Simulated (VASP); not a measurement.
# Zr2BiN2 (P4/mmm) in VASP: notebook, part 2 of 3

VASP 6.6.1. Earlier steps stand in the parts before.

### Step 3. Relaxation of cell and atoms, PBE

This run uses another cell than the first one, of 18.82 Å³/atom.

Contents of INCAR:

```
ALGO = Normal
EDIFF = 1E-6
EDIFFG = -0.04
ENCUT = 600
GGA = PE
IBRION = 2
ISIF = 3
ISMEAR = 0
LASPH = T
LCHARG = F
LREAL = F
LWAVE = F
NELM = 80
NSW = 90
PREC = Accurate
SIGMA = 0.1
```

Contents of KPOINTS:

```
k-points
0
Gamma
  4 4 4
```

Contents of POSCAR:

```
Zr2BiN2
1.0
    4.0926809700      0.0000000000      0.0000000000
    0.0000000000      4.0926809700      0.0000000000
    0.0000000000      0.0000000000      5.6193558300
Zr Bi N
2 1 2
Direct
    0.5000000000      0.0000000000      0.5000000000
    0.0000000000      0.5000000000      0.5000000000
    0.0000000000      0.0000000000      0.0000000000
    0.5000000000      0.5000000000      0.8027901100
    0.5000000000      0.5000000000      0.1972098900
```

Potentials or basis: VASP PAW PBE potentials, release 64 (Zr_sv, Bi_d, N).

Started as:

```console
$ cat potpaw_PBE.64/Zr_sv/POTCAR potpaw_PBE.64/Bi_d/POTCAR potpaw_PBE.64/N/POTCAR > POTCAR
$ mpirun -np 1 vasp_std > vasp.out
```

OUTCAR:

```text
EDIFF = 1E-6
   EDIFFG = -0.04
   ENCUT = 600
   GGA = PE
   IBRION = 2
   ISIF = 3
   ISMEAR = 0
   LASPH = T
   LREAL = F
   NELM = 80
   NSW = 90
   PREC = Accurate

 ion  position               nearest neighbor table
   1  0.500  0.000  0.500-   4 2.66   5 2.66   4 2.66   5 2.66   2 2.89   2 2.89   2 2.89   2 2.89
                             3 3.48   3 3.48   3 3.48   3 3.48
   2  0.000  0.500  0.500-   4 2.66   5 2.66   4 2.66   5 2.66   1 2.89   1 2.89   1 2.89   1 2.89
                             3 3.48   3 3.48   3 3.48   3 3.48
   3  0.000  0.000  0.000-   1 3.48   2 3.48   1 3.48   2 3.48   2 3.48   2 3.48   1 3.48   1 3.48

   4  0.500  0.500  0.803-   1 2.66   2 2.66   1 2.66   2 2.66
   5  0.500  0.500  0.197-   1 2.66   2 2.66   1 2.66   2 2.66

  LATTYP: Found a simple tetragonal cell.
 ALAT       =     4.0926809700
 C/A-ratio  =     1.3730256209

  Lattice vectors:

 A1 = (   4.0926809700,   0.0000000000,   0.0000000000)
 A2 = (   0.0000000000,   4.0926809700,   0.0000000000)
 A3 = (   0.0000000000,   0.0000000000,   5.6193558300)

Analysis of symmetry for initial positions (statically):
=====================================================================
 Subroutine PRICEL returns:
 Original cell was already a primitive cell.

 Routine SETGRP: Setting up the symmetry group for a
 simple tetragonal supercell.

 Subroutine GETGRP returns: Found 16 space group operations
 (whereof 16 operations were pure point group operations)
 out of a pool of 16 trial point group operations.

The static configuration has the point symmetry D_4h.

Analysis of symmetry for dynamics (positions and initial velocities):
=====================================================================
 Subroutine PRICEL returns:
 Original cell was already a primitive cell.

 Routine SETGRP: Setting up the symmetry group for a
 simple tetragonal supercell.

 Subroutine GETGRP returns: Found 16 space group operations
 (whereof 16 operations were pure point group operations)
 out of a pool of 16 trial point group operations.

The dynamic configuration has the point symmetry D_4h.

 Subroutine INISYM returns: Found 16 space group operations
 (whereof 16 operations are pure point group operations),
 and found     1 'primitive' translations

----------------------------------------------------------------------------------------

                                     Primitive cell

  volume of cell :      94.1244

  direct lattice vectors                    reciprocal lattice vectors
     4.092680970  0.000000000  0.000000000     0.244338615  0.000000000  0.000000000
     0.000000000  4.092680970  0.000000000     0.000000000  0.244338615  0.000000000
     0.000000000  0.000000000  5.619355830     0.000000000  0.000000000  0.177956341

  length of vectors
     4.092680970  4.092680970  5.619355830     0.244338615  0.244338615  0.177956341

  position of ions in fractional coordinates (direct lattice)
     0.500000000  0.000000000  0.500000000
     0.000000000  0.500000000  0.500000000
     0.000000000  0.000000000  0.000000000
     0.500000000  0.500000000  0.802790110
     0.500000000  0.500000000  0.197209890

  ion indices of the primitive-cell ions
   primitive index   ion index
                 1           1
                 2           2
                 3           3
                 4           4
[... 58 lines left out ...]
   ISTART =      0    job   : 0-new  1-cont  2-samecut
   ICHARG =      2    charge: 1-file 2-atom 10-const
   ISPIN  =      1    spin polarized calculation?
   LNONCOLLINEAR =      F non collinear calculations
   LSORBIT =      F    spin-orbit coupling
   LASPH  =      T    aspherical Exc in radial PAW
   ENCUT  =  600.0 eV  44.10 Ry    6.64 a.u.   8.17  8.17 11.22*2*pi/ulx,y,z
   NELM   =     80;   NELMIN=  2; NELMDL= -5     # of ELM steps
   EDIFF  = 0.1E-05   stopping-criterion for ELM
   LREAL  =      F    real-space projection
   EDIFFG = -.4E-01   stopping-criterion for IOM
   NSW    =     90    number of steps for IOM
   IBRION =      2    ionic relax: 0-MD 1-quasi-New 2-CG
   NFREE  =      1    steps in history (QN), initial steepest desc. (CG)
   ISIF   =      3    stress and relaxation
   ISYM   =      2    0-nonsym 1-usesym 2-fastsym
   POTIM  = 0.5000    time-step for ionic-motion
   TEBEG  =    0.0;   TEEND  =   0.0 temperature during run
   PSTRESS=    0.0 pullay stress
   NELECT =      49.0000    total number of electrons
   NUPDOWN=      -1.0000    fix difference up-down
   EMIN   =  10.00;   EMAX   =-10.00  energy-range for DOS
   EFERMI =   0.00;   METHOD = LEGACY
   ISMEAR =     0;   SIGMA  =   0.10  broadening in eV -4-tet -1-fermi 0-gaus
   EFERMI_NEDOS =   21; number of points for ismear=-14 and -15
   IALGO  =     38    algorithm
   IMIX   =      4    mixing-type and parameters
     AMIX     =   0.40;   BMIX     =  1.00
     AMIX_MAG =   1.60;   BMIX_MAG =  1.00
  volume/ion in A,a.u.               =      18.82       127.04
  Fermi-wavevector in a.u.,A,eV,Ry     =   1.316961  2.488694 23.597740  1.734385
  Thomas-Fermi vector in A             =   2.447036
   LORBIT       =      0    0 simple, 1 ext, 2 COOP (PROOUT), +10 PAW based schemes
   GGA     = PE    functional components
   LHFCALC =     F    Hartree Fock is set to
   AEXX    =    0.0000 exact exchange contribution
   IVDW    =     0    specifies the selected vdW correction
   LEPSILON=     F    determine dielectric tensor
   LRPA    =     F    only Hartree local field effects (RPA)
 conjugate gradient relaxation of ions
 non-spin polarized calculation
 Gauss-broadening in eV      SIGMA  =   0.10
  energy-cutoff  :      600.00
  volume of cell :       94.12
 maximum number of plane-waves:      3166
 NGX is ok and might be reduce to    36

--------------------------------------- Ionic step        1  -------------------------------------------

 number of electron      49.0000001 magnetization

 Free energy of the ion-electron system (eV)
  ---------------------------------------------------
  ext. energy  EPLUGINS =         0.00000000
  ---------------------------------------------------
  free energy    TOTEN  =       -34.63058188 eV

  energy without entropy =      -34.61113563  energy(sigma->0) =      -34.62085876

------------------------ aborting loop because EDIFF is reached ----------------------------------------

  FORCE on cell =-STRESS in cart. coord.  units (eV):
  Direction    XX          YY          ZZ          XY          YZ          ZX
  --------------------------------------------------------------------------------------
  -------------------------------------------------------------------------------------
  Total       -6.9688571     -6.9688571    -11.4136832      0.0000000      0.0000000      0.0000000
  in kB     -118.6232518   -118.6232518   -194.2826765      0.0000000      0.0000000      0.0000000
  external PRESSURE =    -143.8430601 kB  Pullay stress =       0.0000000 kB
[... 65 lines left out ...]
--------------------------------------- Ionic step        3  -------------------------------------------

 number of electron      49.0000004 magnetization

 E-fermi :  10.1457     XC(G=0): -11.8556

 val. band max:       10.1082090345   @ k =   0.2500   0.2500   0.0000
 cond. band min:      10.1715928610   @ k =   0.2500   0.0000   0.0000
 fundamental gap:      0.0633838264
 Fermi energy:        10.1457401741

 k-point     1 :       0.0000    0.0000    0.0000
  band No.  band energies     occupation
      1     -38.7458      2.00000
      2     -38.2170      2.00000
      3     -17.4218      2.00000
      4     -17.4218      2.00000
      5     -16.9632      2.00000
      6     -16.3775      2.00000
[... 597 lines left out ...]
  FREE ENERGIE OF THE ION-ELECTRON SYSTEM (eV)
  ---------------------------------------------------
  free  energy   TOTEN  =       -35.9857729905 eV

  energy  without entropy=      -35.9708807546  energy(sigma->0) =      -35.97832687

[... ionic steps 4 to 13 ...]

--------------------------------------- Ionic step       14  -------------------------------------------

 number of electron      48.9999997 magnetization

------------------------ aborting loop because EDIFF is reached ----------------------------------------
[... 73 lines left out ...]
--------------------------------------- Ionic step       16  -------------------------------------------

 number of electron      48.9999996 magnetization

 Free energy of the ion-electron system (eV)
  ---------------------------------------------------
  ext. energy  EPLUGINS =         0.00000000
  ---------------------------------------------------
  free energy    TOTEN  =       -39.16919134 eV

  energy without entropy =      -39.16184741  energy(sigma->0) =      -39.16551937

 E-fermi :   8.4804     XC(G=0): -11.0577

 val. band max:        8.4041759366   @ k =   0.0000   0.0000   0.2500
 cond. band min:       8.6153379595   @ k =   0.5000   0.2500   0.2500
 fundamental gap:      0.2111620228
 Fermi energy:         8.4804383289

 k-point     1 :       0.0000    0.0000    0.0000
  band No.  band energies     occupation
      1     -40.6788      2.00000
      2     -40.5401      2.00000
      3     -19.0233      2.00000
      4     -19.0233      2.00000
      5     -18.8085      2.00000
      6     -18.6297      2.00000
[... 597 lines left out ...]
  FREE ENERGIE OF THE ION-ELECTRON SYSTEM (eV)
  ---------------------------------------------------
  free  energy   TOTEN  =       -39.1691913353 eV

  energy  without entropy=      -39.1618474089  energy(sigma->0) =      -39.16551937

 reached required accuracy - stopping structural energy minimisation
```

CONTCAR:

```text
Zr2BiN2
   1.00000000000000
     4.4144648722602859   -0.0000000000000000   -0.0000000000000000
     0.0000000000000000    4.4144648722602859    0.0000000000000000
     0.0000000000000000    0.0000000000000000    4.5019137822502096
  Zr              Bi              N
     2     1     2
Direct
     0.5000000000000000    0.0000000000000000    0.5000000000000000
     0.0000000000000000    0.5000000000000000    0.5000000000000000
     0.0000000000000000    0.0000000000000000    0.0000000000000000
     0.5000000000000000    0.5000000000000000    0.6585224994908045
     0.5000000000000000    0.5000000000000000    0.3414775005091956

  0.00000000E+00  0.00000000E+00  0.00000000E+00
  0.00000000E+00  0.00000000E+00  0.00000000E+00
  0.00000000E+00  0.00000000E+00  0.00000000E+00
  0.00000000E+00  0.00000000E+00  0.00000000E+00
  0.00000000E+00  0.00000000E+00  0.00000000E+00
```

Wall time 25 min (1 thread of AMD EPYC, shared host); peak memory 0.26 GiB.

Results:

```yaml
Free_energy: -39.1692 eV
Relaxed_volume: 17.55 Å³/atom
Relaxed_cell: a = 4.414 Å, b = 4.414 Å, c = 4.502 Å, α = 90.00°, β = 90.00°, γ = 90.00°
Space_group_after_relaxing_to_0.1_Å: P4/mmm (No. 123)
Pressure_after_relaxing: -0.1 GPa
Largest_force_after_relaxing: 0.020 eV/Å
Band_gap_on_the_k_mesh: zero (an odd number of electrons rules out a gap without spin polarisation)
```

Forces in eV/Å, atoms in the order of the input:
```
Zr   0.000  0.000  0.000
Zr   0.000  0.000  0.000
Bi   0.000  0.000  0.000
N    0.000  0.000 -0.020
N    0.000  0.000  0.020
```

Final structure:
```cif
data_structure
_symmetry_space_group_name_H-M 'P 1'
_symmetry_Int_Tables_number 1
_cell_length_a 4.4145
_cell_length_b 4.4145
_cell_length_c 4.5019
_cell_angle_alpha 90.000
_cell_angle_beta 90.000
_cell_angle_gamma 90.000
_cell_volume 87.73
loop_
_atom_site_label
_atom_site_type_symbol
_atom_site_fract_x
_atom_site_fract_y
_atom_site_fract_z
_atom_site_occupancy
Zr1 Zr 0.50000 0.00000 0.50000 1
Zr2 Zr 0.00000 0.50000 0.50000 1
Bi1 Bi 0.00000 0.00000 0.00000 1
N1 N 0.50000 0.50000 0.65852 1
N2 N 0.50000 0.50000 0.34148 1
```

Caveat: the k points lie up to 0.36 Å⁻¹ apart in the final cell, too coarse for converged energies and pressures of a metal; a cell axis changed by over 15 % at a fixed basis, so the end point is rough; spin-orbit coupling is left out, which moves the levels of the heavy elements.

(Part 2 of 3 ends here.)

The gap in the log of VASP goes by the Fermi energy; the results here count the filled bands.